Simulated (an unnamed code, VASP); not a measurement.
## One calculation of Zn17O15, two programs

INCAR

```
SYSTEM = Zn17O15
PREC = Accurate
ENCUT = 520
EDIFF = 1E-6
ISMEAR = 0
SIGMA = 0.01
LREAL = Auto
LASPH = .True.
NELM = 100
ALGO = Normal
ISIF = 2
LWAVE = .False.
LCHARG = .False.
GGA = PE
IBRION = 2
NSW = 65
EDIFFG = -0.025
LUSENCCL = .False.
```

File KPOINTS:

```
regular mesh
0
Gamma
  2 2 2
  0 0 0
```

The input POSCAR:

```
Zn17O15
1.0
   -5.6084659037     -5.6084659037      0.0000000000
    5.6084659037     -5.6084659037      0.0000000000
    0.0000000000      5.6084659037      6.5582403780
Zn O
17 15
Direct
    0.4433228526      0.6250000000      0.2500000000
    0.6933228526      0.8750000000      0.7500000000
    0.9433228526      0.1250000000      0.2500000000
    0.1933228526      0.3750000000      0.7500000000
    0.8066771474      0.6250000000      0.2500000000
    0.0566771474      0.8750000000      0.7500000000
    0.3066771474      0.1250000000      0.2500000000
    0.5566771474      0.3750000000      0.7500000000
    0.0000000000      0.6816771474      0.0000000000
    0.2500000000      0.9316771474      0.5000000000
    0.5000000000      0.1816771474      0.0000000000
    0.7500000000      0.4316771474      0.5000000000
    0.0000000000      0.3183228526      0.0000000000
    0.2500000000      0.5683228526      0.5000000000
    0.5000000000      0.8183228526      0.0000000000
    0.7500000000      0.0683228526      0.5000000000
    0.1250000000      0.9434281448      0.2500000000
    0.3750000000      0.1934281448      0.7500000000
    0.6250000000      0.4434281448      0.2500000000
    0.8750000000      0.6934281448      0.7500000000
    0.1250000000      0.3065718552      0.2500000000
    0.3750000000      0.5565718552      0.7500000000
    0.6250000000      0.8065718552      0.2500000000
    0.8750000000      0.0565718552      0.7500000000
    0.8184281448      0.5000000000      0.0000000000
    0.0684281448      0.7500000000      0.5000000000
    0.3184281448      0.0000000000      0.0000000000
    0.5684281448      0.2500000000      0.5000000000
    0.1815718552      0.5000000000      0.0000000000
    0.4315718552      0.7500000000      0.5000000000
    0.6815718552      0.0000000000      0.0000000000
    0.9315718552      0.2500000000      0.5000000000
```

Input for the unnamed code:

```yaml
crystal:
  lattice:
    - [-5.6084659037, -5.6084659037, 0.0]
    - [5.6084659037, -5.6084659037, 0.0]
    - [0.0, 5.6084659037, 6.558240378]
  atoms:
    - { symbol: Zn, position: [0.4433228526, 0.625, 0.25] }
    - { symbol: Zn, position: [0.6933228526, 0.875, 0.75] }
    - { symbol: Zn, position: [0.9433228526, 0.125, 0.25] }
    - { symbol: Zn, position: [0.1933228526, 0.375, 0.75] }
    - { symbol: Zn, position: [0.8066771474, 0.625, 0.25] }
    - { symbol: Zn, position: [0.0566771474, 0.875, 0.75] }
    - { symbol: Zn, position: [0.3066771474, 0.125, 0.25] }
    - { symbol: Zn, position: [0.5566771474, 0.375, 0.75] }
    - { symbol: Zn, position: [0.0, 0.6816771474, 0.0] }
    - { symbol: Zn, position: [0.25, 0.9316771474, 0.5] }
    - { symbol: Zn, position: [0.5, 0.1816771474, 0.0] }
    - { symbol: Zn, position: [0.75, 0.4316771474, 0.5] }
    - { symbol: Zn, position: [0.0, 0.3183228526, 0.0] }
    - { symbol: Zn, position: [0.25, 0.5683228526, 0.5] }
    - { symbol: Zn, position: [0.5, 0.8183228526, 0.0] }
    - { symbol: Zn, position: [0.75, 0.0683228526, 0.5] }
    - { symbol: Zn, position: [0.125, 0.9434281448, 0.25] }
    - { symbol: O, position: [0.375, 0.1934281448, 0.75] }
    - { symbol: O, position: [0.625, 0.4434281448, 0.25] }
    - { symbol: O, position: [0.875, 0.6934281448, 0.75] }
    - { symbol: O, position: [0.125, 0.3065718552, 0.25] }
    - { symbol: O, position: [0.375, 0.5565718552, 0.75] }
    - { symbol: O, position: [0.625, 0.8065718552, 0.25] }
    - { symbol: O, position: [0.875, 0.0565718552, 0.75] }
    - { symbol: O, position: [0.8184281448, 0.5, 0.0] }
    - { symbol: O, position: [0.0684281448, 0.75, 0.5] }
    - { symbol: O, position: [0.3184281448, 0.0, 0.0] }
    - { symbol: O, position: [0.5684281448, 0.25, 0.5] }
    - { symbol: O, position: [0.1815718552, 0.5, 0.0] }
    - { symbol: O, position: [0.4315718552, 0.75, 0.5] }
    - { symbol: O, position: [0.6815718552, 0.0, 0.0] }
    - { symbol: O, position: [0.9315718552, 0.25, 0.5] }
  host:
    lattice:
      - [5.6084659037, 0.0, 0.0]
      - [0.0, 5.6084659037, 0.0]
      - [0.0, 0.0, 3.279120189]
    atoms:
      - { symbol: Zn, position: [0.1816771474, 0.1816771474, 0.5] }
      - { symbol: Zn, position: [0.8183228526, 0.8183228526, 0.5] }
      - { symbol: Zn, position: [0.6816771474, 0.3183228526, 0.0] }
      - { symbol: Zn, position: [0.3183228526, 0.6816771474, 0.0] }
      - { symbol: O, position: [0.8184281448, 0.1815718552, 0.5] }
      - { symbol: O, position: [0.1815718552, 0.8184281448, 0.5] }
      - { symbol: O, position: [0.6815718552, 0.6815718552, 0.0] }
      - { symbol: O, position: [0.3184281448, 0.3184281448, 0.0] }
basis:
  ecutwfc: 420
  xc_grid: 2
kpoints:
  mp_grid: { grid: [2, 2, 2], shift: [0.0, 0.0, 0.0] }
hamiltonian:
  xc: pbe
scf:
  occupations: { method: gaussian, width: 0.01 }
output:
  forces: true
  stress: false
  eigenvalues: true
  charged_corrections:
    defect_position: [0.125, 0.94342814, 0.25]
    epsilon: [[10.5734, 0.0, 0.0], [0.0, 10.5734, 0.0], [0.0, 0.0, 9.4013]]
  write_density: true
  write_potential: true
  elf: true
  volumetric_format: npy
relax:
  adjacent_minimum: "off"
  f_tol: 0.025
  max_steps: 45
```

Alike in both runs: task relaxation of the atoms; functional PBE; k mesh 2 × 2 × 2; occupations gaussian, width 0.01 eV; no spin polarisation.

|  | VASP | unnamed code |
| --- | --- | --- |
| version | VASP 6.6.1 | unnamed code |
| potentials or method | VASP PAW PBE potentials, release 64 (Zn, O) | scalar-relativistic, plane waves, PAW |
| plane-wave cutoff (eV) | 520 | 420 |
| valence electrons in the cell | 294 | 294 |

|  | VASP | unnamed code | unnamed code less VASP |
| --- | --- | --- | --- |
| gap on the k mesh at the Fermi level, each at its own relaxed structure (eV) | 0.33 | 0.33 | -0.007 |

The k mesh is coarse, so the values compare programs but aren't converged.

Time and hardware:

|  | unnamed code | VASP |
| --- | --- | --- |
| wall time | 62 s | not given |
| run on | 4 threads | 1 MPI rank |
| processor | Arm Neoverse V1 | AMD EPYC 7R13 (Zen 3) |
| GPUs | none | 1 NVIDIA H100 GPU |
| launch command | `dft run input.yaml --threads 4 --pin off --max-ram 10240MiB --backend cpu --events-out ev --progress --plain --runs-dir out` | `mpirun -np 1 vasp_std > vasp.out` |

Each run was timed once on a shared host, so it is rough. The unnamed code's time covers its whole relaxation, of 6 steps. The unnamed code was a development build.
